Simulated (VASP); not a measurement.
# SrTiO3 (P4/mmm) in VASP: electric field gradients with PBE

Aim: the electric field gradients of SrTiO3 with PBE.

Everything below comes from runs of VASP 6.6.1. Logs are shortened: lines on timing, memory, paths and dates and some standing lists are left out, and cuts for length are marked.

### 1 The cell of the first run

Symmetry: P4/mmm, No. 123, tetragonal system. Conventional cell: a = 3.905 Å, b = 3.905 Å, c = 3.944 Å, α = 90.00°, β = 90.00°, γ = 90.00°. Sr (site symmetry 4/mmm) has 12 O at 2.76 to 2.78 Å and 8 Ti at 3.39 Å within 3.6 Å. Within 2.6 Å of Ti (site symmetry 4/mmm) lie 6 O at 1.95 to 1.97 Å. O (site symmetry mmm) has 2 Ti at 1.95 Å within 2.6 Å. O (site symmetry 4/mmm) has 2 Ti at 1.97 Å within 2.6 Å.

### 2 Electric field gradients, PBE (zz strain of +1 %)

INCAR

```
  ALGO = Normal
  EDIFF = 1E-8
  ENCUT = 520
  GGA = PE
  GGA_COMPAT = F
  ISIF = 2
  ISMEAR = -1
  LASPH = T
  LCHARG = F
  LEFG = T
  LREAL = F
  LWAVE = F
  NBANDS = 28
  NELM = 120
  PREC = Accurate
  SIGMA = 0.05
```

KPOINTS

```
k-points
0
Gamma
  7 7 7
```

POSCAR

```
SrTiO3
1.0
    3.9050000000      0.0000000000      0.0000000000
    0.0000000000      3.9050000000      0.0000000000
    0.0000000000      0.0000000000      3.9440500000
Sr Ti O
1 1 3
Direct
    0.0000000000      0.0000000000      0.0000000000
    0.5000000000      0.5000000000      0.5000000000
    0.0000000000      0.5000000000      0.5000000000
    0.5000000000      0.0000000000      0.5000000000
    0.5000000000      0.5000000000      0.0000000000
```

Potentials or basis: VASP PAW PBE potentials, release 64 (Sr_sv, Ti_sv, O).

Launch:

```console
$ cat potpaw_PBE.64/Sr_sv/POTCAR potpaw_PBE.64/Ti_sv/POTCAR potpaw_PBE.64/O/POTCAR > POTCAR
$ mpirun -np 1 vasp_std > vasp.out
```

OUTCAR:

```text
EDIFF = 1E-8
   ENCUT = 520
   GGA = PE
   ISIF = 2
   ISMEAR = -1
   LASPH = T
   LREAL = F
   NELM = 120
   PREC = Accurate

 ion  position               nearest neighbor table
   1  0.000  0.000  0.000-   5 2.76   5 2.76   5 2.76   5 2.76   4 2.78   3 2.78   4 2.78   3 2.78
                             4 2.78   3 2.78   4 2.78   3 2.78   2 3.39   2 3.39   2 3.39   2 3.39
   2  0.500  0.500  0.500-   3 1.95   4 1.95   4 1.95   3 1.95   5 1.97   5 1.97   1 3.39   1 3.39
                             1 3.39   1 3.39   1 3.39   1 3.39   1 3.39   1 3.39
   3  0.000  0.500  0.500-   2 1.95   2 1.95   1 2.78   1 2.78   1 2.78   1 2.78
   4  0.500  0.000  0.500-   2 1.95   2 1.95   1 2.78   1 2.78   1 2.78   1 2.78
   5  0.500  0.500  0.000-   2 1.97   2 1.97   1 2.76   1 2.76   1 2.76   1 2.76

  LATTYP: Found a simple tetragonal cell.
 ALAT       =     3.9050000000
 C/A-ratio  =     1.0100000000

  Lattice vectors:

 A1 = (   3.9050000000,   0.0000000000,   0.0000000000)
 A2 = (   0.0000000000,   3.9050000000,   0.0000000000)
 A3 = (   0.0000000000,   0.0000000000,   3.9440500000)

Analysis of symmetry for initial positions (statically):
=====================================================================
 Subroutine PRICEL returns:
 Original cell was already a primitive cell.

 Routine SETGRP: Setting up the symmetry group for a
 simple tetragonal supercell.

 Subroutine GETGRP returns: Found 16 space group operations
 (whereof 16 operations were pure point group operations)
 out of a pool of 16 trial point group operations.

The static configuration has the point symmetry D_4h.

Analysis of symmetry for dynamics (positions and initial velocities):
=====================================================================
 Subroutine PRICEL returns:
 Original cell was already a primitive cell.

 Routine SETGRP: Setting up the symmetry group for a
 simple tetragonal supercell.

 Subroutine GETGRP returns: Found 16 space group operations
 (whereof 16 operations were pure point group operations)
 out of a pool of 16 trial point group operations.

The dynamic configuration has the point symmetry D_4h.

 Subroutine INISYM returns: Found 16 space group operations
 (whereof 16 operations are pure point group operations),
 and found     1 'primitive' translations

----------------------------------------------------------------------------------------

                                     Primitive cell

  volume of cell :      60.1429

  direct lattice vectors                    reciprocal lattice vectors
     3.905000000  0.000000000  0.000000000     0.256081946  0.000000000  0.000000000
     0.000000000  3.905000000  0.000000000     0.000000000  0.256081946  0.000000000
     0.000000000  0.000000000  3.944050000     0.000000000  0.000000000  0.253546481

  length of vectors
     3.905000000  3.905000000  3.944050000     0.256081946  0.256081946  0.253546481

  position of ions in fractional coordinates (direct lattice)
     0.000000000  0.000000000  0.000000000
     0.500000000  0.500000000  0.500000000
     0.000000000  0.500000000  0.500000000
     0.500000000  0.000000000  0.500000000
     0.500000000  0.500000000  0.000000000

  ion indices of the primitive-cell ions
   primitive index   ion index
                 1           1
                 2           2
                 3           3
                 4           4
                 5           5

----------------------------------------------------------------------------------------

 KPOINTS: k-points

Automatic generation of k-mesh.
 Grid dimensions read from file:
 generate k-points for:    7    7    7

 Generating k-lattice:

  Cartesian coordinates                     Fractional coordinates (reciprocal lattice)
     0.036583135  0.000000000  0.000000000     0.142857143  0.000000000  0.000000000
     0.000000000  0.036583135  0.000000000     0.000000000  0.142857143  0.000000000
     0.000000000  0.000000000  0.036220926     0.000000000  0.000000000  0.142857143
[... 51 lines left out ...]
   ISPIN  =      1    spin polarized calculation?
   LNONCOLLINEAR =      F non collinear calculations
   LSORBIT =      F    spin-orbit coupling
   LASPH  =      T    aspherical Exc in radial PAW
   ENCUT  =  520.0 eV  38.22 Ry    6.18 a.u.   7.26  7.26  7.33*2*pi/ulx,y,z
   NELM   =    120;   NELMIN=  2; NELMDL= -5     # of ELM steps
   EDIFF  = 0.1E-07   stopping-criterion for ELM
   LREAL  =      F    real-space projection
   EDIFFG = 0.1E-06   stopping-criterion for IOM
   NSW    =      0    number of steps for IOM
   IBRION =     -1    ionic relax: 0-MD 1-quasi-New 2-CG
   NFREE  =      0    steps in history (QN), initial steepest desc. (CG)
   ISIF   =      2    stress and relaxation
   ISYM   =      2    0-nonsym 1-usesym 2-fastsym
   POTIM  = 0.5000    time-step for ionic-motion
   TEBEG  =    0.0;   TEEND  =   0.0 temperature during run
   PSTRESS=    0.0 pullay stress
   NELECT =      40.0000    total number of electrons
   NUPDOWN=      -1.0000    fix difference up-down
   EMIN   =  10.00;   EMAX   =-10.00  energy-range for DOS
   EFERMI =   0.00;   METHOD = LEGACY
   ISMEAR =    -1;   SIGMA  =   0.05  broadening in eV -4-tet -1-fermi 0-gaus
   EFERMI_NEDOS =   21; number of points for ismear=-14 and -15
   IALGO  =     38    algorithm
   IMIX   =      4    mixing-type and parameters
     AMIX     =   0.40;   BMIX     =  1.00
     AMIX_MAG =   1.60;   BMIX_MAG =  1.00
  volume/ion in A,a.u.               =      12.03        81.17
  Fermi-wavevector in a.u.,A,eV,Ry     =   1.429004  2.700425 27.783796  2.042051
  Thomas-Fermi vector in A             =   2.549004
   LORBIT       =      0    0 simple, 1 ext, 2 COOP (PROOUT), +10 PAW based schemes
   GGA     = PE    functional components
   LHFCALC =     F    Hartree Fock is set to
   AEXX    =    0.0000 exact exchange contribution
   IVDW    =     0    specifies the selected vdW correction
   LEPSILON=     F    determine dielectric tensor
   LRPA    =     F    only Hartree local field effects (RPA)
 non-spin polarized calculation
  energy-cutoff  :      520.00
  volume of cell :       60.14
 maximum number of plane-waves:      1635
 NGX is ok and might be reduce to    30

 number of electron      39.9999999 magnetization

 Free energy of the ion-electron system (eV)
  ---------------------------------------------------
  ext. energy  EPLUGINS =         0.00000000
  ---------------------------------------------------
  free energy    TOTEN  =       -40.08939792 eV

  energy without entropy =      -40.08939792  energy(sigma->0) =      -40.08939792

 E-fermi :   4.9998     XC(G=0): -11.2183

 val. band max:        4.0210272843   @ k =   0.4286   0.4286   0.4286
 cond. band min:       5.9160873274   @ k =   0.0000   0.0000   0.0000
 fundamental gap:      1.8950600432
 Fermi energy:         4.9997619580

 k-point     1 :       0.0000    0.0000    0.0000
  band No.  band energies     occupation
      1     -52.4210      2.00000
      2     -28.7364      2.00000
      3     -28.6633      2.00000
      4     -28.6633      2.00000
      5     -28.6565      2.00000
      6     -13.3099      2.00000
[... 733 lines left out ...]
     27      12.3537      0.00000
     28      12.6064      0.00000

 [... further k-points ...]

------------------------ aborting loop because EDIFF is reached ----------------------------------------

  FORCE on cell =-STRESS in cart. coord.  units (eV):
  Direction    XX          YY          ZZ          XY          YZ          ZX
  --------------------------------------------------------------------------------------
  -------------------------------------------------------------------------------------
  Total        1.4675258      1.4675258      0.6089772      0.0000000      0.0000000      0.0000000
  in kB       39.0941555     39.0941555     16.2228489      0.0000000      0.0000000      0.0000000
  external PRESSURE =      31.4703867 kB  Pullay stress =       0.0000000 kB

 VOLUME and BASIS-vectors are now :
 -----------------------------------------------------------------------------
  energy-cutoff  :      520.00
  volume of cell :       60.14
      direct lattice vectors                 reciprocal lattice vectors
     3.905000000  0.000000000  0.000000000     0.256081946  0.000000000  0.000000000
     0.000000000  3.905000000  0.000000000     0.000000000  0.256081946  0.000000000
     0.000000000  0.000000000  3.944050000     0.000000000  0.000000000  0.253546481

 POSITION                                       TOTAL-FORCE (eV/Angst)
 -----------------------------------------------------------------------------------
      0.00000      0.00000      0.00000         0.000000      0.000000      0.000000
      1.95250      1.95250      1.97202         0.000000      0.000000      0.000000
      0.00000      1.95250      1.97202         0.000000      0.000000      0.000000
      1.95250      0.00000      1.97202         0.000000      0.000000      0.000000
      1.95250      1.95250      0.00000         0.000000      0.000000      0.000000
 -----------------------------------------------------------------------------------
    total drift:                                0.000000      0.000000     -0.000000

  FREE ENERGIE OF THE ION-ELECTRON SYSTEM (eV)
  ---------------------------------------------------
  free  energy   TOTEN  =       -40.0893979164 eV

  energy  without entropy=      -40.0893979155  energy(sigma->0) =      -40.08939792

 Electric field gradients (V/A^2)
---------------------------------------------------------------------
 ion       V_xx      V_yy      V_zz      V_xy      V_xz      V_yz
---------------------------------------------------------------------
   1      -0.696    -0.696     1.392    -0.000     0.000     0.000
   2      -4.801    -4.801     9.601    -0.000    -0.000     0.000
   3      10.968    -7.218    -3.749     0.000     0.000     0.000
   4      -7.218    10.968    -3.749     0.000    -0.000     0.000
   5      -7.652    -7.652    15.305     0.000    -0.000    -0.000
---------------------------------------------------------------------

 Electric field gradients after diagonalization (V/A^2)
 (convention: |V_zz| > |V_xx| > |V_yy|)
----------------------------------------------------------------------
 ion       V_xx      V_yy      V_zz     asymmetry (V_yy - V_xx)/ V_zz
----------------------------------------------------------------------
   1      -0.696    -0.696     1.392       0.000
   2      -4.801    -4.801     9.601       0.000
   3      -7.218    -3.749    10.968       0.316
   4      -7.218    -3.749    10.968       0.316
   5      -7.652    -7.652    15.305       0.000
----------------------------------------------------------------------

           NMR quadrupolar parameters

 Cq : quadrupolar parameter    Cq=e*Q*V_zz/h
 eta: asymmetry parameters     (V_yy - V_xx)/ V_zz
 Q  : nuclear electric quadrupole moment in mb (millibarn)
----------------------------------------------------------------------
 ion       Cq(MHz)       eta       Q (mb)
----------------------------------------------------------------------
   1       0.003       0.000       1.000
   2       0.023       0.000       1.000
   3       0.027       0.316       1.000
   4       0.027       0.316       1.000
   5       0.037       0.000       1.000
----------------------------------------------------------------------
```

Run time: 75 s. Hardware: 1 thread of AMD EPYC 7R43 (Zen 3), shared host; peak memory 0.18 GiB.

Results:

| Property | Result |
| --- | --- |
| Free energy | -40.0894 eV |
| Pressure | 3.1 GPa |
| Band gap on the k mesh | 1.90 eV (least direct gap 2.19 eV) |
| Largest electric field gradient by atom | Sr +1.4; Ti +9.6; O +11.0, +15.3 (each value once) V/Å² |

Levels at points of the mesh, in eV from the valence-band top:
```
           k point  band 17  band 18  band 19  band 20  band 21  band 22  band 23  band 24
(0.00, 0.00, 0.00)    -1.08    -0.30    -0.30    -0.30     1.90     1.90     1.91     4.26
```

Electric field gradients, principal values (V/Å²):
| atom | least | middle | greatest (by size) |
| --- | --- | --- | --- |
| 1 Sr | -0.696 | -0.696 | 1.392 |
| 2 Ti | -4.801 | -4.801 | 9.601 |
| 3 O | -3.749 | -7.218 | 10.968 |
| 4 O | -3.749 | -7.218 | 10.968 |
| 5 O | -7.652 | -7.652 | 15.305 |

Caveat: the cell differs from its parent crystal (zz strain of +1 %); the cell stands under pressure; without QUAD_EFG the Cq values of the log hold for a quadrupole moment of 1 mb, not for the nuclei.
